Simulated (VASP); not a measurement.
# PaS (Pm-3m) in VASP: a series of runs

The runs below take PaS through single point, with PBE.

Everything below comes from runs of VASP 6.6.1. Logs are shortened: lines on timing, memory, paths and dates and some standing lists are left out, and cuts for length are marked.

### Step 1. The cell of the first run

It takes space group Pm-3m (No. 221, cubic). Conventional cell: a = 3.398 Å, b = 3.398 Å, c = 3.398 Å, α = 90.00°, β = 90.00°, γ = 90.00°. Pa (site symmetry m-3m) has 8 S at 2.94 Å and 6 Pa at 3.40 Å within 3.9 Å. S (site symmetry m-3m) has 8 Pa at 2.94 Å and 6 S at 3.40 Å within 3.9 Å.

### Step 2. Single point, PBE, collinear spin

Contents of INCAR:

```
SYSTEM = PaS
PREC     = Accurate       ! precision mode
ENCUT    = 520            ! plane-wave cutoff, eV
EDIFF    = 1E-6           ! SCF threshold, eV
ISMEAR   = 0              ! smearing method
SIGMA    = 0.05           ! smearing width, eV
LREAL    = .False.        ! projectors in reciprocal space
LASPH    = .True.         ! aspherical terms in the spheres
NELM     = 150            ! most SCF steps
ALGO     = Fast           ! electronic algorithm
ISIF     = 2              ! what is computed and relaxed
LWAVE    = .False.        ! write WAVECAR
LCHARG   = .True.         ! write CHGCAR
ISPIN    = 2              ! spin polarisation
MAGMOM   = 0.05 0         ! initial moments
LORBIT   = 11             ! projections on sites
LMAXMIX  = 6              ! l up to which the mixer works
GGA      = PE             ! functional
LELF     = .True.         ! ELF
LVHAR    = .True.       
NBANDS   = 20             ! bands
```

Contents of KPOINTS:

```
Automatic mesh
0
Gamma
  10 10 10
  0 0 0
```

Contents of POSCAR:

```
PaS
1.0
    3.3977868116      0.0000000000      0.0000000000
    0.0000000000      3.3977868116      0.0000000000
    0.0000000000      0.0000000000      3.3977868116
Pa S
1 1
Direct
    0.0000000000      0.0000000000      0.0000000000
    0.5000000000      0.5000000000      0.5000000000
```

Potentials or basis: VASP PAW PBE potentials, release 64 (Pa, S).

Command:

```console
$ cat potpaw_PBE.64/Pa/POTCAR potpaw_PBE.64/S/POTCAR > POTCAR
$ mpirun -np 1 vasp_std > vasp.out
```

OUTCAR:

```text
SYSTEM = PaS
   PREC = Accurate
   ENCUT = 520
   EDIFF = 1E-6
   ISMEAR = 0
   LREAL = .False.
   LASPH = .True.
   NELM = 150
   ISIF = 2
   ISPIN = 2
   LORBIT = 11
   GGA = PE

 ion  position               nearest neighbor table
   1  0.000  0.000  0.000-   2 2.94   2 2.94   2 2.94   2 2.94   2 2.94   2 2.94   2 2.94   2 2.94

   2  0.500  0.500  0.500-   1 2.94   1 2.94   1 2.94   1 2.94   1 2.94   1 2.94   1 2.94   1 2.94

  LATTYP: Found a simple cubic cell.
 ALAT       =     3.3977868116

  Lattice vectors:

 A1 = (   3.3977868116,   0.0000000000,   0.0000000000)
 A2 = (   0.0000000000,   3.3977868116,   0.0000000000)
 A3 = (   0.0000000000,   0.0000000000,   3.3977868116)

Analysis of symmetry for initial positions (statically):
=====================================================================
 Subroutine PRICEL returns:
 Original cell was already a primitive cell.

 Routine SETGRP: Setting up the symmetry group for a
 simple cubic supercell.

 Subroutine GETGRP returns: Found 48 space group operations
 (whereof 48 operations were pure point group operations)
 out of a pool of 48 trial point group operations.

The static configuration has the point symmetry O_h .

Analysis of symmetry for dynamics (positions and initial velocities):
=====================================================================
 Subroutine PRICEL returns:
 Original cell was already a primitive cell.

 Routine SETGRP: Setting up the symmetry group for a
 simple cubic supercell.

 Subroutine GETGRP returns: Found 48 space group operations
 (whereof 48 operations were pure point group operations)
 out of a pool of 48 trial point group operations.

The dynamic configuration has the point symmetry O_h .

Analysis of structural, dynamic, and magnetic symmetry:
=====================================================================
 Subroutine PRICEL returns:
 Original cell was already a primitive cell.

 Routine SETGRP: Setting up the symmetry group for a
 simple cubic supercell.

 Subroutine GETGRP returns: Found 48 space group operations
 (whereof 48 operations were pure point group operations)
 out of a pool of 48 trial point group operations.

The overall configuration has the point symmetry O_h .

 Subroutine INISYM returns: Found 48 space group operations
 (whereof 48 operations are pure point group operations),
 and found     1 'primitive' translations

----------------------------------------------------------------------------------------

                                     Primitive cell

  volume of cell :      39.2273

  direct lattice vectors                    reciprocal lattice vectors
     3.397786812  0.000000000  0.000000000     0.294309224  0.000000000  0.000000000
     0.000000000  3.397786812  0.000000000     0.000000000  0.294309224  0.000000000
     0.000000000  0.000000000  3.397786812     0.000000000  0.000000000  0.294309224

  length of vectors
     3.397786812  3.397786812  3.397786812     0.294309224  0.294309224  0.294309224

  position of ions in fractional coordinates (direct lattice)
     0.000000000  0.000000000  0.000000000
     0.500000000  0.500000000  0.500000000

  ion indices of the primitive-cell ions
   primitive index   ion index
                 1           1
                 2           2

----------------------------------------------------------------------------------------

 KPOINTS: Automatic mesh

Automatic generation of k-mesh.
 Grid dimensions read from file:
 generate k-points for:   10   10   10

 Generating k-lattice:

  Cartesian coordinates                     Fractional coordinates (reciprocal lattice)
     0.029430922  0.000000000  0.000000000     0.100000000  0.000000000  0.000000000
     0.000000000  0.029430922  0.000000000     0.000000000  0.100000000  0.000000000
     0.000000000  0.000000000  0.029430922     0.000000000  0.000000000  0.100000000

  Length of vectors
     0.029430922  0.029430922  0.029430922

  Shift w.r.t. Gamma in fractional coordinates (k-lattice)
     0.000000000  0.000000000  0.000000000

 Subroutine IBZKPT returns following result:
 ===========================================

 Found     56 irreducible k-points:

 Following reciprocal coordinates:
            Coordinates               Weight
  0.000000  0.000000  0.000000      1.000000
  0.100000  0.000000  0.000000      6.000000
  0.200000  0.000000  0.000000      6.000000
  0.300000  0.000000  0.000000      6.000000
  0.400000  0.000000  0.000000      6.000000
  0.500000  0.000000  0.000000      3.000000
[... 16 lines left out ...]
  0.200000  0.100000  0.100000     24.000000
  0.300000  0.100000  0.100000     24.000000
 [... further k-points ...]
   k-points           NKPTS =     56   k-points in BZ     NKDIM =     56   number of bands    NBANDS=     20
   number of dos      NEDOS =    301   number of ions     NIONS =      2
   total plane-waves  NPLWV =  21952
   dimension x,y,z NGX =    28 NGY =   28 NGZ =   28
   dimension x,y,z NGXF=    56 NGYF=   56 NGZF=   56
   ions per type =               1   1
   NGX,Y,Z   is equivalent  to a cutoff of  13.70, 13.70, 13.70 a.u.
   NGXF,Y,Z  is equivalent  to a cutoff of  27.40, 27.40, 27.40 a.u.
 SYSTEM =  PaS
   PREC   = accura    normal or accurate (medium, high low for compatibility)
   ISTART =      0    job   : 0-new  1-cont  2-samecut
   ICHARG =      2    charge: 1-file 2-atom 10-const
   ISPIN  =      2    spin polarized calculation?
   LNONCOLLINEAR =      F non collinear calculations
   LSORBIT =      F    spin-orbit coupling
   LASPH  =      T    aspherical Exc in radial PAW
   ENCUT  =  520.0 eV  38.22 Ry    6.18 a.u.   6.32  6.32  6.32*2*pi/ulx,y,z
   NELM   =    150;   NELMIN=  2; NELMDL= -5     # of ELM steps
   EDIFF  = 0.1E-05   stopping-criterion for ELM
   LREAL  =      F    real-space projection
   EDIFFG = 0.1E-04   stopping-criterion for IOM
   NSW    =      0    number of steps for IOM
   IBRION =     -1    ionic relax: 0-MD 1-quasi-New 2-CG
   NFREE  =      0    steps in history (QN), initial steepest desc. (CG)
   ISIF   =      2    stress and relaxation
   ISYM   =      2    0-nonsym 1-usesym 2-fastsym
   POTIM  = 0.5000    time-step for ionic-motion
   TEBEG  =    0.0;   TEEND  =   0.0 temperature during run
   PSTRESS=    0.0 pullay stress
   NELECT =      19.0000    total number of electrons
   NUPDOWN=      -1.0000    fix difference up-down
   EMIN   =  10.00;   EMAX   =-10.00  energy-range for DOS
   EFERMI =   0.00;   METHOD = LEGACY
   ISMEAR =     0;   SIGMA  =   0.05  broadening in eV -4-tet -1-fermi 0-gaus
   EFERMI_NEDOS =   21; number of points for ismear=-14 and -15
   IALGO  =     68    algorithm
   IMIX   =      4    mixing-type and parameters
     AMIX     =   0.40;   BMIX     =  1.00
     AMIX_MAG =   1.60;   BMIX_MAG =  1.00
  volume/ion in A,a.u.               =      19.61       132.36
  Fermi-wavevector in a.u.,A,eV,Ry     =   1.285671  2.429566 22.489755  1.652950
  Thomas-Fermi vector in A             =   2.417792
   LORBIT       =     11    0 simple, 1 ext, 2 COOP (PROOUT), +10 PAW based schemes
   GGA     = PE    functional components
   LHFCALC =     F    Hartree Fock is set to
   AEXX    =    0.0000 exact exchange contribution
   IVDW    =     0    specifies the selected vdW correction
   LEPSILON=     F    determine dielectric tensor
   LRPA    =     F    only Hartree local field effects (RPA)
 spin polarized calculation
 RMM-DIIS sequential band-by-band and
 Gauss-broadening in eV      SIGMA  =   0.05
  energy-cutoff  :      520.00
  volume of cell :       39.23
 maximum number of plane-waves:      1082
 NGX is ok and might be reduce to    28
   NGX = 13   NGY = 13   NGZ = 13

 number of electron      19.0000002 magnetization       0.0055237

 Free energy of the ion-electron system (eV)
  ---------------------------------------------------
  ext. energy  EPLUGINS =         0.00000000
  ---------------------------------------------------
  free energy    TOTEN  =       -15.85107250 eV

  energy without entropy =      -15.84579812  energy(sigma->0) =      -15.84843531

 E-fermi :  12.4055     XC(G=0): -11.9161

 val. band max:       12.4033268943   @ k =   0.3000   0.1000   0.0000
 cond. band min:      12.4166124814   @ k =   0.3000   0.3000   0.2000
 fundamental gap:      0.0132855871
 Fermi energy:        12.4054781215

 spin component 1

 k-point     1 :       0.0000    0.0000    0.0000
  band No.  band energies     occupation
      1     -30.0030      1.00000
      2      -5.8796      1.00000
      3      -5.8796      1.00000
      4      -5.8796      1.00000
      5      -2.9119      1.00000
      6       9.2381      1.00000
[... 12 lines left out ...]
     19      17.0523      0.00000
     20      17.0523      0.00000

 k-point     2 :       0.1000    0.0000    0.0000
  band No.  band energies     occupation
      1     -29.9925      1.00000
      2      -6.1976      1.00000
      3      -5.8572      1.00000
      4      -5.8572      1.00000
      5      -2.6251      1.00000
      6       8.4996      1.00000
[... 12 lines left out ...]
     19      17.2025      0.00000
     20      17.2622      0.00000
[... 465 lines left out ...]
      3      -6.0609      1.00000
      4      -5.9609      1.00000
      5      -1.7330      1.00000
      6       7.2060      1.00000
[... 12 lines left out ...]
     19      17.1160      0.00000
     20      17.4805      0.00000

 k-point    24 :       0.3000    0.1000    0.1000
  band No.  band energies     occupation
      1     -29.9099      1.00000
      2      -7.4111      1.00000
      3      -5.9672      1.00000
      4      -5.8811      1.00000
      5      -1.2879      1.00000
      6       6.2565      1.00000
[... 12 lines left out ...]
     19      17.8415      0.00000
     20      17.9327      0.00000

 [... further k-points ...]

 spin component 2

 k-point     1 :       0.0000    0.0000    0.0000
  band No.  band energies     occupation
      1     -30.0005      1.00000
      2      -5.8776      1.00000
      3      -5.8776      1.00000
      4      -5.8776      1.00000
      5      -2.9118      1.00000
      6       9.2386      1.00000
[... 12 lines left out ...]
     19      17.0535      0.00000
     20      17.0535      0.00000

 k-point     2 :       0.1000    0.0000    0.0000
  band No.  band energies     occupation
      1     -29.9900      1.00000
      2      -6.1957      1.00000
      3      -5.8552      1.00000
      4      -5.8552      1.00000
      5      -2.6249      1.00000
      6       8.5003      1.00000
[... 12 lines left out ...]
     19      17.2301      0.00000
     20      17.2634      0.00000
[... 465 lines left out ...]
      3      -6.0590      1.00000
      4      -5.9589      1.00000
      5      -1.7326      1.00000
      6       7.2067      1.00000
[... 12 lines left out ...]
     19      17.1176      0.00000
     20      17.4817      0.00000

 k-point    24 :       0.3000    0.1000    0.1000
  band No.  band energies     occupation
      1     -29.9074      1.00000
      2      -7.4093      1.00000
      3      -5.9652      1.00000
      4      -5.8791      1.00000
      5      -1.2876      1.00000
      6       6.2572      1.00000
[... 12 lines left out ...]
     19      17.8726      0.00000
     20      18.0072      0.00000

 [... further k-points ...]
[... 5 lines left out ...]
  --------------------------------------------------------------------------------------
  -------------------------------------------------------------------------------------
  Total       -0.0245773     -0.0245773     -0.0245773      0.0000000      0.0000000     -0.0000000
  in kB       -1.0038193     -1.0038193     -1.0038193      0.0000000      0.0000000     -0.0000000
  external PRESSURE =      -1.0038193 kB  Pullay stress =       0.0000000 kB

 VOLUME and BASIS-vectors are now :
 -----------------------------------------------------------------------------
  energy-cutoff  :      520.00
  volume of cell :       39.23
      direct lattice vectors                 reciprocal lattice vectors
     3.397786812  0.000000000  0.000000000     0.294309224  0.000000000  0.000000000
     0.000000000  3.397786812  0.000000000     0.000000000  0.294309224  0.000000000
     0.000000000  0.000000000  3.397786812     0.000000000  0.000000000  0.294309224

 POSITION                                       TOTAL-FORCE (eV/Angst)
 -----------------------------------------------------------------------------------
      0.00000      0.00000      0.00000         0.000000      0.000000      0.000000
      1.69889      1.69889      1.69889         0.000000      0.000000      0.000000
 -----------------------------------------------------------------------------------
    total drift:                               -0.000000      0.000000      0.000000

  FREE ENERGIE OF THE ION-ELECTRON SYSTEM (eV)
  ---------------------------------------------------
  free  energy   TOTEN  =       -15.8510725013 eV

  energy  without entropy=      -15.8457981249  energy(sigma->0) =      -15.84843531

 total charge

# of ion       s       p       d       f       tot
--------------------------------------------------
    1        2.167   5.843   1.401   1.385  10.796
    2        1.316   2.395   0.000   0.000   3.711
--------------------------------------------------
tot          3.483   8.238   1.401   1.385  14.507

 magnetization (x)

# of ion       s       p       d       f       tot
--------------------------------------------------
    1        0.000   0.000   0.001   0.004   0.005
    2       -0.000  -0.000   0.000   0.000  -0.000
--------------------------------------------------
tot          0.000  -0.000   0.001   0.004   0.004
```

Run time: 2 min. Hardware: 1 thread of Intel Xeon Platinum 8259CL at 2.50GHz (Skylake/Cascade Lake), shared host; peak memory 0.23 GiB.

What came out:

- Free energy: -15.8511 eV
- Pressure: -0.1 GPa
- Net moment: 0.01 μB per cell
- Valence electrons inside the program's atomic spheres: Pa 10.80; S 3.71

Caveat: spin-orbit coupling is left out, which moves the levels of the heavy elements.

### Step 3. Single point, PBE, collinear spin (18.53 Å³/atom)

This run uses another cell than the first one, of 18.53 Å³/atom.

Contents of INCAR:

```
ALGO = Normal ; EDIFF = 1E-7
ENCUT = 520 ; GGA = PE
ISIF = 2 ; ISMEAR = 0
ISPIN = 2 ; LASPH = T
LCHARG = F ; LMAXMIX = 6
LORBIT = 11 ; LREAL = F
LWAVE = F ; MAGMOM = 0.05 0
NBANDS = 20 ; NELM = 150
PREC = Accurate ; SIGMA = 0.05
```

Contents of KPOINTS:

```
k-points
0
Gamma
  10 10 10
```

Contents of POSCAR:

```
PaS
1.0
    3.3343157906      0.0000000000      0.0000000000
    0.0000000000      3.3343157906      0.0000000000
    0.0000000000      0.0000000000      3.3343157906
Pa S
1 1
Direct
    0.0000000000      0.0000000000      0.0000000000
    0.5000000000      0.5000000000      0.5000000000
```

Potentials or basis: VASP PAW PBE potentials, release 64 (Pa, S).

Command:

```console
$ cat potpaw_PBE.64/Pa/POTCAR potpaw_PBE.64/S/POTCAR > POTCAR
$ mpirun -np 1 vasp_std > vasp.out
```

It took 72 s on 1 thread of Intel Xeon Platinum 8259CL at 2.50GHz (Skylake/Cascade Lake), shared host; peak memory 0.23 GiB.

The run converged. Its results:

```yaml
Free_energy: -15.7994 eV
Pressure: 8.1 GPa
Net_moment: 0.00 μB per cell
Valence_electrons_inside_the_program's_atomic_spheres: Pa 10.94; S 3.73
```

Levels at points of the mesh, in eV from the Fermi level:
Spin up:
| k point | band 6 | band 7 | band 8 | band 9 | band 10 | band 11 | band 12 | band 13 | band 14 | band 15 |
| --- | --- | --- | --- | --- | --- | --- | --- | --- | --- | --- |
| (0.00, 0.00, 0.00) | -3.19 | -3.19 | -3.19 | -3.01 | -3.01 | 0.48 | 0.48 | 0.48 | 1.20 | 2.27 |
| (0.50, 0.00, 0.00) | -7.87 | -4.35 | -4.35 | -1.38 | -1.02 | 0.28 | 0.56 | 0.56 | 0.70 | 1.71 |
| (0.50, 0.50, 0.00) | -4.83 | -4.83 | -3.65 | -1.90 | 0.58 | 0.58 | 1.16 | 1.19 | 1.19 | 1.28 |
| (0.50, 0.50, 0.50) | -7.76 | -7.76 | -7.76 | 0.76 | 0.76 | 0.76 | 1.44 | 1.44 | 1.44 | 1.44 |
Spin down:
```csv
k point,band 7,band 8,band 9,band 10,band 11,band 12,band 13,band 14
"(0.00, 0.00, 0.00)",-3.19,-3.19,-3.01,-3.01,0.48,0.48,0.48,1.20
"(0.50, 0.00, 0.00)",-4.35,-4.35,-1.38,-1.02,0.28,0.56,0.56,0.70
"(0.50, 0.50, 0.00)",-4.83,-3.65,-1.90,0.58,0.58,1.16,1.19,1.19
"(0.50, 0.50, 0.50)",-7.76,-7.76,0.76,0.76,0.76,1.44,1.44,1.44
```

Caveat: the cell stands under pressure; spin-orbit coupling is left out, which moves the levels of the heavy elements.

### Step 4. Single point, PBE, collinear spin

Contents of INCAR:

```
  ALGO = Fast
  EDIFF = 1E-6
  ENCUT = 520
  GGA = PE
  ISIF = 2
  ISMEAR = 0
  ISPIN = 2
  LASPH = T
  LCHARG = F
  LMAXMIX = 6
  LORBIT = 11
  LREAL = F
  LWAVE = F
  MAGMOM = 2 -2 0 0
  NBANDS = 31
  NELM = 150
  PREC = Accurate
  SIGMA = 0.05
```

Contents of KPOINTS:

```
k-points
0
Gamma
  10 10 5
```

Contents of POSCAR:

```
PaS
1.0
    3.3977868116      0.0000000000      3.3977868116
    0.0000000000      3.3977868116      3.3977868116
    0.0000000000      0.0000000000      6.7955736232
Pa S
2 2
Direct
    0.0000000000      0.0000000000      0.0000000000
    0.0000000000      0.0000000000      0.5000000000
    0.5000000000      0.5000000000      0.7500000000
    0.5000000000      0.5000000000      0.2500000000
```

Command:

```console
$ cat potpaw_PBE.64/Pa/POTCAR potpaw_PBE.64/S/POTCAR > POTCAR
$ mpirun -np 1 vasp_std > vasp.out
```

Wall time 7.6 min (1 thread of Intel Xeon Platinum 8259CL at 2.50GHz (Skylake/Cascade Lake), shared host); peak memory 0.38 GiB.

The run converged. Its results:

| Quantity | Value |
| --- | --- |
| Free energy | -31.7022 eV |
| Pressure | -0.1 GPa |
| Band gap on the k mesh | zero (filled and empty bands overlap) |
| Net moment | 0.00 μB per cell |
| Valence electrons inside the program's atomic spheres | Pa 10.80; S 3.71 |

Levels at points of the mesh, in eV from the Fermi level:
Spin up:
```csv
k point,band 16,band 17,band 18,band 19,band 20,band 21,band 22,band 23
"(0.00, 0.00, 0.00)",-3.17,-2.75,-2.75,0.45,0.45,0.45,0.67,0.67
"(0.50, 0.00, 0.00)",-3.50,-1.82,-1.25,-0.85,0.23,0.48,0.48,0.51
```
Spin down:
```csv
k point,band 15,band 16,band 17,band 18,band 19,band 20,band 21,band 22,band 23,band 24
"(0.00, 0.00, 0.00)",-3.17,-3.17,-2.75,-2.75,0.45,0.45,0.45,0.67,0.67,0.67
"(0.50, 0.00, 0.00)",-4.16,-3.50,-1.82,-1.25,-0.85,0.23,0.48,0.48,0.51,0.51
```

Caveat: spin-orbit coupling is left out, which moves the levels of the heavy elements.

### Step 5. Summary

| cell | k mesh | gap on the mesh (eV) | pressure (GPa) | moment (μB) |
| --- | --- | --- | --- | --- |
| a = 3.398 Å, 2 atoms, atomic positions A | 10 × 10 × 10 | none | -0.1 | 0.01 |
| a = 3.334 Å, 2 atoms, atomic positions A | 10 × 10 × 10 | none | 8.1 | 0.00 |
| a = 4.805, b = 4.805, c = 6.796 Å, angles 45.0, 45.0, 60.0°, 4 atoms, atomic positions B | 10 × 10 × 5 | none | -0.1 | 0.00 |

Alike in all rows: task single point; level PBE; potentials or basis VASP PAW PBE potentials, release 64 (Pa, S); spin collinear; cutoff (eV) 520; smearing gaussian 0.05 eV.

Caveats: spin-orbit coupling is left out, which moves the levels of the heavy elements; the cell stands under pressure (at least some runs).

Total energies depend on the potentials used, so only differences within one code and one set of settings carry meaning.

The gap in the log of VASP goes by the Fermi energy; the results here count the filled bands.